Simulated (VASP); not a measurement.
# Zn (P6/mmm) in VASP: a series of runs

Runs on Zn. Level: PBE. Tasks: relaxation of shape and atoms at fixed volume, relaxation of cell and atoms.

Everything below comes from runs of VASP 6.6.1. Logs are shortened: lines on timing, memory, paths and dates and some standing lists are left out, and cuts for length are marked.

## Step 1: The cell of the first run

The structure is hexagonal, space group P6/mmm (No. 191). Conventional cell: a = 4.281 Å, b = 4.281 Å, c = 2.717 Å, α = 90.00°, β = 90.00°, γ = 120.00°. Zn (site symmetry 6/mmm) has 14 Zn at 2.72 to 2.82 Å within 3.6 Å. Zn (site symmetry -6m2) has 11 Zn at 2.47 to 2.82 Å within 3.3 Å.

This isn't the form of Zn at room conditions, which is hcp.

## Step 2: Relaxation of shape and atoms at fixed volume, PBE

Input file INCAR:

```
SYSTEM = Zn
PREC = Accurate ; ENCUT = 600
EDIFF = 1E-6 ; ISMEAR = -1
SIGMA = 0.1 ; LREAL = .False.
LASPH = .True. ; NELM = 100
ALGO = Normal ; ISIF = 4
LWAVE = .False. ; LCHARG = .False.
GGA = PE ; IBRION = 2
NSW = 50 ; EDIFFG = -0.005
```

Input file KPOINTS:

```
regular mesh
0
Gamma
  9 9 12
  0 0 0
```

Input file POSCAR:

```
Zn
1.0
    4.2808580455      0.0000000000      0.0000000000
   -2.1404290228      3.7073318174      0.0000000000
    0.0000000000      0.0000000000      2.7174851482
Zn
3
Direct
    0.0000000000      0.0000000000      0.0000000000
    0.3333333333      0.6666666667      0.5000000000
    0.6666666667      0.3333333333      0.5000000000
```

Potentials or basis: VASP PAW PBE potentials, release 64 (Zn).

On the command line:

```
$ cat potpaw_PBE.64/Zn/POTCAR > POTCAR
$ mpirun -np 1 vasp_std > vasp.out
```

OUTCAR:

```text
SYSTEM = Zn
   PREC = Accurate
   ENCUT = 600
   EDIFF = 1E-6
   ISMEAR = -1
   LREAL = .False.
   LASPH = .True.
   NELM = 100
   ISIF = 4
   GGA = PE
   IBRION = 2
   NSW = 50
   EDIFFG = -0.005

 ion  position               nearest neighbor table
   1  0.000  0.000  0.000-   2 2.82   3 2.82   2 2.82   3 2.82   3 2.82   3 2.82   2 2.82   2 2.82
                             3 2.82   3 2.82   2 2.82   2 2.82
   2  0.333  0.667  0.500-   3 2.47   3 2.47   3 2.47   1 2.82   1 2.82   1 2.82   1 2.82   1 2.82
                             1 2.82
   3  0.667  0.333  0.500-   2 2.47   2 2.47   2 2.47   1 2.82   1 2.82   1 2.82   1 2.82   1 2.82
                             1 2.82

  LATTYP: Found a hexagonal cell.
 ALAT       =     4.2808580455
 C/A-ratio  =     0.6347991733

  Lattice vectors:

 A1 = (   4.2808580455,   0.0000000000,   0.0000000000)
 A2 = (  -2.1404290228,   3.7073318174,   0.0000000000)
 A3 = (   0.0000000000,   0.0000000000,   2.7174851482)

Analysis of symmetry for initial positions (statically):
=====================================================================
 Subroutine PRICEL returns:
 Original cell was already a primitive cell.

 Routine SETGRP: Setting up the symmetry group for a
 hexagonal supercell.

 Subroutine GETGRP returns: Found 24 space group operations
 (whereof 24 operations were pure point group operations)
 out of a pool of 24 trial point group operations.

The static configuration has the point symmetry D_6h.

Analysis of symmetry for dynamics (positions and initial velocities):
=====================================================================
 Subroutine PRICEL returns:
 Original cell was already a primitive cell.

 Routine SETGRP: Setting up the symmetry group for a
 hexagonal supercell.

 Subroutine GETGRP returns: Found 24 space group operations
 (whereof 24 operations were pure point group operations)
 out of a pool of 24 trial point group operations.

The dynamic configuration has the point symmetry D_6h.

 Subroutine INISYM returns: Found 24 space group operations
 (whereof 24 operations are pure point group operations),
 and found     1 'primitive' translations

----------------------------------------------------------------------------------------

                                     Primitive cell

  volume of cell :      43.1280

  direct lattice vectors                    reciprocal lattice vectors
     4.280858045  0.000000000  0.000000000     0.233598029  0.134867885  0.000000000
    -2.140429023  3.707331817  0.000000000     0.000000000  0.269735769  0.000000000
     0.000000000  0.000000000  2.717485148     0.000000000  0.000000000  0.367987292

  length of vectors
     4.280858045  4.280858046  2.717485148     0.269735769  0.269735769  0.367987292

  position of ions in fractional coordinates (direct lattice)
     0.000000000  0.000000000  0.000000000
     0.333333333  0.666666667  0.500000000
     0.666666667  0.333333333  0.500000000

  ion indices of the primitive-cell ions
   primitive index   ion index
                 1           1
                 2           2
                 3           3

----------------------------------------------------------------------------------------

 KPOINTS: regular mesh

Automatic generation of k-mesh.
 Grid dimensions read from file:
 generate k-points for:    9    9   12

 Generating k-lattice:

  Cartesian coordinates                     Fractional coordinates (reciprocal lattice)
     0.025955337  0.014985321  0.000000000     0.111111111 -0.000000000  0.000000000
     0.000000000  0.029970641  0.000000000     0.000000000  0.111111111  0.000000000
     0.000000000  0.000000000  0.030665608     0.000000000  0.000000000  0.083333333

  Length of vectors
     0.029970641  0.029970641  0.030665608

  Shift w.r.t. Gamma in fractional coordinates (k-lattice)
     0.000000000  0.000000000  0.000000000

 Subroutine IBZKPT returns following result:
 ===========================================

 Found     84 irreducible k-points:

 Following reciprocal coordinates:
            Coordinates               Weight
  0.000000  0.000000  0.000000      1.000000
  0.111111  0.000000  0.000000      6.000000
  0.222222 -0.000000  0.000000      6.000000
  0.333333  0.000000  0.000000      6.000000
  0.444444 -0.000000  0.000000      6.000000
  0.111111  0.111111  0.000000      6.000000
[... 16 lines left out ...]
  0.333333  0.222222  0.083333     24.000000
  0.333333  0.333333  0.083333      4.000000
 [... further k-points ...]
   k-points           NKPTS =     84   k-points in BZ     NKDIM =     84   number of bands    NBANDS=     22
   number of dos      NEDOS =    301   number of ions     NIONS =      3
   total plane-waves  NPLWV =  31104
   dimension x,y,z NGX =    36 NGY =   36 NGZ =   24
   dimension x,y,z NGXF=    72 NGYF=   72 NGZF=   48
   ions per type =               3
   NGX,Y,Z   is equivalent  to a cutoff of  13.98, 13.98, 14.68 a.u.
   NGXF,Y,Z  is equivalent  to a cutoff of  27.96, 27.96, 29.36 a.u.
 SYSTEM =  Zn
   PREC   = accura    normal or accurate (medium, high low for compatibility)
   ISTART =      0    job   : 0-new  1-cont  2-samecut
   ICHARG =      2    charge: 1-file 2-atom 10-const
   ISPIN  =      1    spin polarized calculation?
   LNONCOLLINEAR =      F non collinear calculations
   LSORBIT =      F    spin-orbit coupling
   LASPH  =      T    aspherical Exc in radial PAW
   ENCUT  =  600.0 eV  44.10 Ry    6.64 a.u.   8.55  8.55  5.43*2*pi/ulx,y,z
   NELM   =    100;   NELMIN=  2; NELMDL= -5     # of ELM steps
   EDIFF  = 0.1E-05   stopping-criterion for ELM
   LREAL  =      F    real-space projection
   EDIFFG = -.5E-02   stopping-criterion for IOM
   NSW    =     50    number of steps for IOM
   IBRION =      2    ionic relax: 0-MD 1-quasi-New 2-CG
   NFREE  =      1    steps in history (QN), initial steepest desc. (CG)
   ISIF   =      4    stress and relaxation
   ISYM   =      2    0-nonsym 1-usesym 2-fastsym
   POTIM  = 0.5000    time-step for ionic-motion
   TEBEG  =    0.0;   TEEND  =   0.0 temperature during run
   PSTRESS=    0.0 pullay stress
   NELECT =      36.0000    total number of electrons
   NUPDOWN=      -1.0000    fix difference up-down
   EMIN   =  10.00;   EMAX   =-10.00  energy-range for DOS
   EFERMI =   0.00;   METHOD = LEGACY
   ISMEAR =    -1;   SIGMA  =   0.10  broadening in eV -4-tet -1-fermi 0-gaus
   EFERMI_NEDOS =   21; number of points for ismear=-14 and -15
   IALGO  =     38    algorithm
   IMIX   =      4    mixing-type and parameters
     AMIX     =   0.40;   BMIX     =  1.00
     AMIX_MAG =   1.60;   BMIX_MAG =  1.00
  volume/ion in A,a.u.               =      14.38        97.01
  Fermi-wavevector in a.u.,A,eV,Ry     =   1.541425  2.912872 32.327337  2.375992
  Thomas-Fermi vector in A             =   2.647373
   LORBIT       =      0    0 simple, 1 ext, 2 COOP (PROOUT), +10 PAW based schemes
   GGA     = PE    functional components
   LHFCALC =     F    Hartree Fock is set to
   AEXX    =    0.0000 exact exchange contribution
   IVDW    =     0    specifies the selected vdW correction
   LEPSILON=     F    determine dielectric tensor
   LRPA    =     F    only Hartree local field effects (RPA)
 conjugate gradient relaxation of ions
 non-spin polarized calculation
  energy-cutoff  :      600.00
  volume of cell :       43.13
 maximum number of plane-waves:      1462
 NGX is ok and might be reduce to    36

--------------------------------------- Ionic step        1  -------------------------------------------

 number of electron      35.9999990 magnetization

 Free energy of the ion-electron system (eV)
  ---------------------------------------------------
  ext. energy  EPLUGINS =         0.00000000
  ---------------------------------------------------
  free energy    TOTEN  =        -2.97733909 eV

  energy without entropy =       -2.94706953  energy(sigma->0) =       -2.96220431

------------------------ aborting loop because EDIFF is reached ----------------------------------------

  FORCE on cell =-STRESS in cart. coord.  units (eV):
  Direction    XX          YY          ZZ          XY          YZ          ZX
  --------------------------------------------------------------------------------------
  -------------------------------------------------------------------------------------
  Total        1.9263469      1.9263469      1.5590378     -0.0000000     -0.0000000      0.0000000
  in kB       71.5625177     71.5625177     57.9172260     -0.0000000     -0.0000000      0.0000000
  external PRESSURE =      67.0140872 kB  Pullay stress =       0.0000000 kB
[... 133 lines left out ...]
  energy  without entropy=       -2.9513127992  energy(sigma->0) =       -2.96611937

--------------------------------------- Ionic step        5  -------------------------------------------

 number of electron      36.0000051 magnetization

 Free energy of the ion-electron system (eV)
  ---------------------------------------------------
  ext. energy  EPLUGINS =         0.00000000
  ---------------------------------------------------
  free energy    TOTEN  =        -2.98208721 eV

  energy without entropy =       -2.95168130  energy(sigma->0) =       -2.96688425

 E-fermi :   3.7125     XC(G=0): -11.8564

 val. band max:        3.6946943113   @ k =   0.2222  -0.0000   0.1667
 cond. band min:       3.7344139765   @ k =   0.1111   0.0000   0.1667
 fundamental gap:      0.0397196651
 Fermi energy:         3.7125105310

 k-point     1 :       0.0000    0.0000    0.0000
  band No.  band energies     occupation
      1      -7.3229      2.00000
      2      -5.0319      2.00000
      3      -4.4811      2.00000
      4      -4.4290      2.00000
      5      -4.4290      2.00000
      6      -4.4004      2.00000
[... 574 lines left out ...]
      6      -4.4847      2.00000
[... 14 lines left out ...]
     21       8.4155      0.00000
     22      15.3002      0.00000

 [... further k-points ...]

------------------------ aborting loop because EDIFF is reached ----------------------------------------

  FORCE on cell =-STRESS in cart. coord.  units (eV):
  Direction    XX          YY          ZZ          XY          YZ          ZX
  --------------------------------------------------------------------------------------
  -------------------------------------------------------------------------------------
  Total        1.7881505      1.7881505      1.7710403     -0.0000000      0.0000000      0.0000000
  in kB       66.4286135     66.4286135     65.7929806     -0.0000000      0.0000000      0.0000000
  external PRESSURE =      66.2167359 kB  Pullay stress =       0.0000000 kB
[... 18 lines left out ...]
  FREE ENERGIE OF THE ION-ELECTRON SYSTEM (eV)
  ---------------------------------------------------
  free  energy   TOTEN  =        -2.9820872050 eV

  energy  without entropy=       -2.9516812953  energy(sigma->0) =       -2.96688425

 reached required accuracy - stopping structural energy minimisation
```

Run time: 2.2 min. Hardware: 1 thread of AMD EPYC 9R45 (Zen 5), shared host; peak memory 0.19 GiB.

What came out:

```yaml
Free_energy: -2.9821 eV
Energy_gained_by_relaxing: 1.6 meV/atom
Ionic_steps: 5
Pressure_after_relaxing: 6.6 GPa
Band_gap_on_the_k_mesh: zero (bands 18 and 19 overlap by 5.33 eV)
```

The path:
| step | energy change (eV) | largest force (eV/Å) | pressure (GPa) | volume (Å³) |
| --- | --- | --- | --- | --- |
| 1 | 0.0000 | 0.0000 | 6.70 | 43.13 |
| 2 | -0.0013 | 0.0000 | 6.85 | 43.13 |
| 3 | -0.0039 | 0.0000 | 6.64 | 43.13 |
| 4 | -0.0036 | 0.0000 | 6.63 | 43.13 |
| 5 | -0.0047 | 0.0000 | 6.62 | 43.13 |

Final structure:
```cif
data_structure
_symmetry_space_group_name_H-M 'P 1'
_symmetry_Int_Tables_number 1
_cell_length_a 4.3373
_cell_length_b 4.3373
_cell_length_c 2.6472
_cell_angle_alpha 90.000
_cell_angle_beta 90.000
_cell_angle_gamma 120.000
_cell_volume 43.13
loop_
_atom_site_label
_atom_site_type_symbol
_atom_site_fract_x
_atom_site_fract_y
_atom_site_fract_z
_atom_site_occupancy
Zn1 Zn 0.00000 0.00000 0.00000 1
Zn2 Zn 0.33333 0.66667 0.50000 1
Zn3 Zn 0.66667 0.33333 0.50000 1
```

## Step 3: Relaxation of cell and atoms, PBE

This run uses another cell than the first one, of 15.15 Å³/atom.

Input file INCAR:

```
SYSTEM = Zn
ALGO = Normal
EDIFF = 1E-6
EDIFFG = -0.005
ENCUT = 600
GGA = PE
IBRION = 2
ISIF = 3
ISMEAR = -1
LASPH = .True.
LCHARG = .False.
LREAL = .False.
LWAVE = .False.
NELM = 60
NSW = 60
PREC = Accurate
SIGMA = 0.1
```

Input file KPOINTS:

```
k-points
0
Gamma
  9 9 12
  0 0 0
```

Input file POSCAR:

```
Zn
1.0
    4.3911210097      0.0000000000      0.0000000000
   -2.1955605049      3.8028223455      0.0000000000
    0.0000000000      0.0000000000      2.7224950260
Zn
3
Direct
    0.0000000000      0.0000000000      0.0000000000
    0.3333333333      0.6666666667      0.5000000000
    0.6666666667      0.3333333333      0.5000000000
```

Potentials or basis: VASP PAW PBE potentials, release 64 (Zn).

On the command line:

```
$ cat potpaw_PBE.64/Zn/POTCAR > POTCAR
$ mpirun -np 1 vasp_std > vasp.out
```

Run time: 4.5 min. Hardware: 1 thread of AMD EPYC 9R45 (Zen 5), shared host; peak memory 0.2 GiB.

It converged, with:

| Item | Value |
| --- | --- |
| Free energy | -3.0550 eV |
| Relaxed volume | 15.66 Å³/atom |
| Relaxed cell | a = 4.405 Å, b = 4.405 Å, c = 2.796 Å, α = 90.00°, β = 90.00°, γ = 120.00° |
| Space group after relaxing (to 0.1 Å) | P6/mmm (No. 191) |
| Energy gained by relaxing | 3.4 meV/atom |
| Ionic steps | 14 |
| Pressure after relaxing | 0.0 GPa |
| Band gap on the k mesh | zero (bands 18 and 19 overlap by 5.23 eV) |

The path:
```tsv
step	energy change (eV)	largest force (eV/Å)	pressure (GPa)	volume (Å³)
1	0.0000	0.0000	1.96	45.46
2	-0.0093	0.0000	0.43	46.69
3	-0.0095	0.0000	-0.17	47.03
4	-0.0095	0.0000	-0.07	46.93
5	-0.0095	0.0000	0.01	46.88
6	-0.0096	0.0000	0.08	46.88
7	-0.0097	0.0000	0.05	46.89
8	-0.0100	0.0000	0.02	46.90
9	-0.0103	0.0000	0.08	46.94
10	-0.0103	0.0000	0.11	46.95
11	-0.0103	0.0000	0.12	46.94
12	-0.0103	0.0000	-0.05	47.05
13	-0.0103	0.0000	-0.05	47.01
14	-0.0103	0.0000	-0.01	46.99
```

Final structure:
```cif
data_structure
_symmetry_space_group_name_H-M 'P 1'
_symmetry_Int_Tables_number 1
_cell_length_a 4.4047
_cell_length_b 4.4047
_cell_length_c 2.7964
_cell_angle_alpha 90.000
_cell_angle_beta 90.000
_cell_angle_gamma 120.000
_cell_volume 46.99
loop_
_atom_site_label
_atom_site_type_symbol
_atom_site_fract_x
_atom_site_fract_y
_atom_site_fract_z
_atom_site_occupancy
Zn1 Zn 0.00000 0.00000 0.00000 1
Zn2 Zn 0.33333 0.66667 0.50000 1
Zn3 Zn 0.66667 0.33333 0.50000 1
```

Levels at points of the mesh, in eV from the Fermi level:
| k point | band 14 | band 15 | band 16 | band 17 | band 18 | band 19 | band 20 | band 21 | band 22 |
| --- | --- | --- | --- | --- | --- | --- | --- | --- | --- |
| (0.00, 0.00, 0.00) | -7.43 | -7.04 | -7.04 | 0.95 | 0.95 | 1.03 | 1.03 | 1.23 | 1.45 |
| (0.00, 0.00, 0.50) | -7.06 | -6.94 | -4.65 | -4.47 | 4.11 | 4.11 | 4.54 | 4.96 | 5.51 |

The gap in the log of VASP goes by the Fermi energy; the results here count the filled bands.